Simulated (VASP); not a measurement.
# AlGa3N4 (Pm) in VASP: a series of runs

AlGa3N4 is run at these levels: r2SCAN; tasks: single point.

Everything below comes from runs of VASP 6.6.1. Logs are shortened: lines on timing, memory, paths and dates and some standing lists are left out, and cuts for length are marked.

### 1 The cell of the first run

It takes space group Pm (No. 6, monoclinic). The conventional cell has a = 5.066 Å, b = 3.163 Å, c = 5.139 Å, α = 90.00°, β = 90.04°, γ = 90.00°. Within 2.3 Å of Al (site symmetry m) lie 4 N at 1.76 to 1.90 Å. Within 2.4 Å of Ga (site symmetry m) lie 4 N at 1.82 to 1.95 Å. Ga (site symmetry m) has 4 N at 1.81 to 1.96 Å within 2.4 Å. Ga (site symmetry m) has 4 N at 1.83 to 1.95 Å within 2.4 Å. Within 2.3 Å of N (site symmetry m) lie 1 Al at 1.76 Å and 3 Ga at 1.91 to 1.95 Å. Within 2.4 Å of N (site symmetry m) lie 2 Ga at 1.83 to 1.96 Å and 2 Al at 1.87 Å. N (site symmetry m) has 4 Ga at 1.81 to 1.95 Å within 2.4 Å. N (site symmetry m) has 3 Ga at 1.82 to 1.91 Å and 1 Al at 1.90 Å within 2.4 Å.

### 2 Single point, r2SCAN (strain -0.0750 x Voigt [0, 0, 1, 0, 0, 0])

Input file POSCAR:

```
AlGa3N4
1.0
    5.1389202027      0.0000000000      0.0000158981
    0.0000000000      3.1634143065      0.0000000000
   -0.0036943801      0.0000000000      5.0662199851
Al Ga N
1 3 4
Direct
    0.0005828856      0.5000000000      0.6672982355
    0.4991712867      0.5000000000      0.3350606990
    0.4992511921      0.0000000000      0.8314570702
    0.9998609978      0.0000000000      0.1661913850
    0.1194130437      0.5000000000      0.3406010341
    0.1173310430      0.0000000000      0.8259310374
    0.6202395493      0.0000000000      0.1661937142
    0.6317500118      0.5000000000      0.6672678245
```

Input file INCAR.step1:

```
SYSTEM = AlGa3N4
PREC = Accurate ; ENCUT = 520
ISMEAR = 0 ; SIGMA = 0.05
LREAL = .FALSE. ; LASPH = .TRUE.
NELM = 80 ; NBANDS = 41
GGA = PE ; ALGO = Normal
EDIFF = 1E-4 ; LWAVE = .TRUE.
LCHARG = .FALSE.
```

Input file INCAR.step2:

```
SYSTEM = AlGa3N4
PREC = Accurate ; ENCUT = 520
EDIFF = 1E-7 ; ISMEAR = 0
SIGMA = 0.05 ; LREAL = .FALSE.
LASPH = .TRUE. ; NELM = 80
ALGO = Normal ; ISIF = 2
LWAVE = .FALSE. ; LCHARG = .FALSE.
METAGGA = R2SCAN ; LMIXTAU = .TRUE.
NBANDS = 41 ; ISTART = 1
```

Input file KPOINTS:

```
regular mesh
0
G
  6 8 4
  0 0 0
```

Potentials or basis: VASP PAW PBE potentials, release 64 (Al, Ga_d, N).

Launch:

```
$ cat potpaw_PBE.64/Al/POTCAR potpaw_PBE.64/Ga_d/POTCAR potpaw_PBE.64/N/POTCAR > POTCAR
$ cp INCAR.step1 INCAR
$ mpirun -np 1 vasp_std > vasp.out
$ cp INCAR.step2 INCAR
$ mpirun -np 1 vasp_std > vasp.out
```

OUTCAR:

```text
SYSTEM = AlGa3N4
   PREC = Accurate
   ENCUT = 520
   EDIFF = 1E-7
   ISMEAR = 0
   LREAL = .FALSE.
   LASPH = .TRUE.
   NELM = 80
   ISIF = 2
   METAGGA = R2SCAN
   ISTART = 1

 ion  position               nearest neighbor table
   1  0.001  0.500  0.667-   5 1.76   6 1.87   6 1.87   8 1.90   4 2.98   4 2.98   4 2.99   4 2.99
                             2 3.07   2 3.08   3 3.12   3 3.12   3 3.14   3 3.14
   2  0.499  0.500  0.335-   8 1.82   7 1.90   7 1.90   5 1.95   1 3.07   1 3.08
   3  0.499  0.000  0.831-   7 1.81   8 1.91   8 1.91   6 1.96   1 3.12   1 3.12   1 3.14   1 3.14

   4  1.000  0.000  0.166-   6 1.83   5 1.91   5 1.91   7 1.95   1 2.98   1 2.98   1 2.99   1 2.99

   5  0.119  0.500  0.341-   1 1.76   4 1.91   4 1.91   2 1.95
   6  0.117  0.000  0.826-   4 1.83   1 1.87   1 1.87   3 1.96
   7  0.620  0.000  0.166-   3 1.81   2 1.90   2 1.90   4 1.95
   8  0.632  0.500  0.667-   2 1.82   1 1.90   3 1.91   3 1.91

  LATTYP: Found a simple monoclinic cell.
 ALAT       =     5.0662213321
 B/A-ratio  =     0.6244129696
 C/A-ratio  =     1.0143497226
 COS(beta)  =    -0.0007261244

  Lattice vectors:

 A1 = (  -0.0036943801,   0.0000000000,   5.0662199851)
 A2 = (   0.0000000000,  -3.1634143065,   0.0000000000)
 A3 = (   5.1389202027,   0.0000000000,   0.0000158981)

Analysis of symmetry for initial positions (statically):
=====================================================================
 Subroutine PRICEL returns:
 Original cell was already a primitive cell.

 Routine SETGRP: Setting up the symmetry group for a
 simple monoclinic supercell.

 Subroutine GETGRP returns: Found  2 space group operations
 (whereof  2 operations were pure point group operations)
 out of a pool of  4 trial point group operations.

The static configuration has the point symmetry C_1h.

Analysis of symmetry for dynamics (positions and initial velocities):
=====================================================================
 Subroutine PRICEL returns:
 Original cell was already a primitive cell.

 Routine SETGRP: Setting up the symmetry group for a
 simple monoclinic supercell.

 Subroutine GETGRP returns: Found  2 space group operations
 (whereof  2 operations were pure point group operations)
 out of a pool of  4 trial point group operations.

The dynamic configuration has the point symmetry C_1h.

 Subroutine INISYM returns: Found  2 space group operations
 (whereof  2 operations are pure point group operations),
 and found     1 'primitive' translations

----------------------------------------------------------------------------------------

                                     Primitive cell

  volume of cell :      82.3592

  direct lattice vectors                    reciprocal lattice vectors
     5.138920203  0.000000000  0.000015898     0.194593408  0.000000000  0.000141901
     0.000000000  3.163414306  0.000000000     0.000000000  0.316114142  0.000000000
    -0.003694380  0.000000000  5.066219985    -0.000000611  0.000000000  0.197385822

  length of vectors
     5.138920203  3.163414306  5.066221332     0.194593460  0.316114142  0.197385822

  position of ions in fractional coordinates (direct lattice)
     0.000582886  0.500000000  0.667298235
     0.499171287  0.500000000  0.335060699
     0.499251192  0.000000000  0.831457070
     0.999860998  0.000000000  0.166191385
     0.119413044  0.500000000  0.340601034
     0.117331043  0.000000000  0.825931037
     0.620239549  0.000000000  0.166193714
     0.631750012  0.500000000  0.667267825

  ion indices of the primitive-cell ions
   primitive index   ion index
                 1           1
                 2           2
                 3           3
                 4           4
                 5           5
                 6           6
                 7           7
                 8           8

----------------------------------------------------------------------------------------

 KPOINTS: regular mesh

Automatic generation of k-mesh.
 Grid dimensions read from file:
 generate k-points for:    6    8    4
[... 47 lines left out ...]
   NGX = 19   NGY = 11   NGZ = 19

 number of electron      61.9999986 magnetization

 Free energy of the ion-electron system (eV)
  ---------------------------------------------------
  ext. energy  EPLUGINS =         0.00000000
  ---------------------------------------------------
  free energy    TOTEN  =       -84.06041885 eV

  energy without entropy =      -84.06041885  energy(sigma->0) =      -84.06041885

 E-fermi :   6.6351     XC(G=0): -12.8161

 val. band max:        6.3788635471   @ k =   0.0000   0.0000   0.0000
 cond. band min:       9.4779029134   @ k =   0.0000   0.0000   0.0000
 fundamental gap:      3.0990393663
 Fermi energy:         6.6350721422

 k-point     1 :       0.0000    0.0000    0.0000
  band No.  band energies     occupation
      1     -11.1481      2.00000
      2      -9.9024      2.00000
      3      -9.6676      2.00000
      4      -9.2990      2.00000
      5      -7.5790      2.00000
      6      -7.5330      2.00000
[... 33 lines left out ...]
     40      17.4649      0.00000
     41      17.6172      0.00000

 k-point     2 :       0.1667    0.0000   -0.0000
  band No.  band energies     occupation
      1     -11.0601      2.00000
      2      -9.9394      2.00000
      3      -9.6879      2.00000
      4      -9.2937      2.00000
      5      -7.5789      2.00000
      6      -7.5333      2.00000
[... 33 lines left out ...]
     40      17.4348      0.00000
     41      17.5038      0.00000

 k-point     3 :       0.3333    0.0000   -0.0000
  band No.  band energies     occupation
      1     -10.8220      2.00000
      2     -10.1079      2.00000
      3      -9.7011      2.00000
      4      -9.2809      2.00000
      5      -7.5786      2.00000
      6      -7.5315      2.00000
[... 875 lines left out ...]
      2     -10.0050      2.00000
      3      -9.7854      2.00000
      4      -9.3867      2.00000
      5      -7.5313      2.00000
      6      -7.5113      2.00000
[... 33 lines left out ...]
     40      17.7891      0.00000
     41      17.8589      0.00000

 k-point    24 :       0.5000    0.0000    0.2500
  band No.  band energies     occupation
      1     -10.4399      2.00000
      2     -10.1573      2.00000
      3      -9.7807      2.00000
      4      -9.3892      2.00000
      5      -7.5292      2.00000
      6      -7.5122      2.00000
[... 33 lines left out ...]
     40      17.8128      0.00000
     41      18.0925      0.00000

 [... further k-points ...]

------------------------ aborting loop because EDIFF is reached ----------------------------------------

  FORCE on cell =-STRESS in cart. coord.  units (eV):
  Direction    XX          YY          ZZ          XY          YZ          ZX
  --------------------------------------------------------------------------------------
  -------------------------------------------------------------------------------------
  Total        3.5790160      5.7904592     22.8145325      0.0000000      0.0000000      0.1189857
  in kB       69.6245224    112.6449152    443.8233664      0.0000000      0.0000000      2.3146924
  external PRESSURE =     208.6976013 kB  Pullay stress =       0.0000000 kB

 VOLUME and BASIS-vectors are now :
 -----------------------------------------------------------------------------
  energy-cutoff  :      520.00
  volume of cell :       82.36
      direct lattice vectors                 reciprocal lattice vectors
     5.138920203  0.000000000  0.000015898     0.194593408  0.000000000  0.000141901
     0.000000000  3.163414306  0.000000000     0.000000000  0.316114142  0.000000000
    -0.003694380  0.000000000  5.066219985    -0.000000611  0.000000000  0.197385822

 POSITION                                       TOTAL-FORCE (eV/Angst)
 -----------------------------------------------------------------------------------
      0.00053      1.58171      3.38068        -0.635050      0.000000      1.211040
      2.56396      1.58171      1.69750        -0.727020      0.000000     -1.191669
      2.56254      0.00000      4.21235        -0.704583      0.000000     -1.307950
      5.13759      0.00000      0.84198        -0.622994      0.000000      1.183783
      0.61240      1.58171      1.72556         0.677297      0.000000     -1.251950
      0.59990      0.00000      4.18435         0.493997      0.000000     -1.353664
      3.18675      0.00000      0.84198         0.655668      0.000000      1.404824
      3.24405      1.58171      3.38054         0.862686      0.000000      1.305585
 -----------------------------------------------------------------------------------
    total drift:                               -0.026039      0.000000      0.004507

  FREE ENERGIE OF THE ION-ELECTRON SYSTEM (eV)
  ---------------------------------------------------
  free  energy   TOTEN  =       -84.0604188497 eV

  energy  without entropy=      -84.0604188497  energy(sigma->0) =      -84.06041885
```

Run time: 5.9 min. Hardware: 1 thread of Intel Xeon 6975P-C (Granite Rapids), shared host; peak memory 0.32 GiB.

Results:

```
Free energy            : -84.0604 eV
Pressure               : 20.9 GPa
Largest force          : 1.565 eV/Å
Band gap on the k mesh : 3.10 eV
```

Forces in eV/Å, atoms in the order of the input:
```
Al  -0.635  0.000  1.211
Ga  -0.727  0.000 -1.192
Ga  -0.705  0.000 -1.308
Ga  -0.623  0.000  1.184
N    0.677  0.000 -1.252
N    0.494  0.000 -1.354
N    0.656  0.000  1.405
N    0.863  0.000  1.306
```

Caveat: the cell differs from its parent crystal (strain -0.0750 x Voigt [0, 0, 1, 0, 0, 0]); the stress differs along the axes, from 7 to 44 GPa; the PAW data sets were made with another functional, which shifts forces and pressure a little.

(Continued in part 2 of 2.)
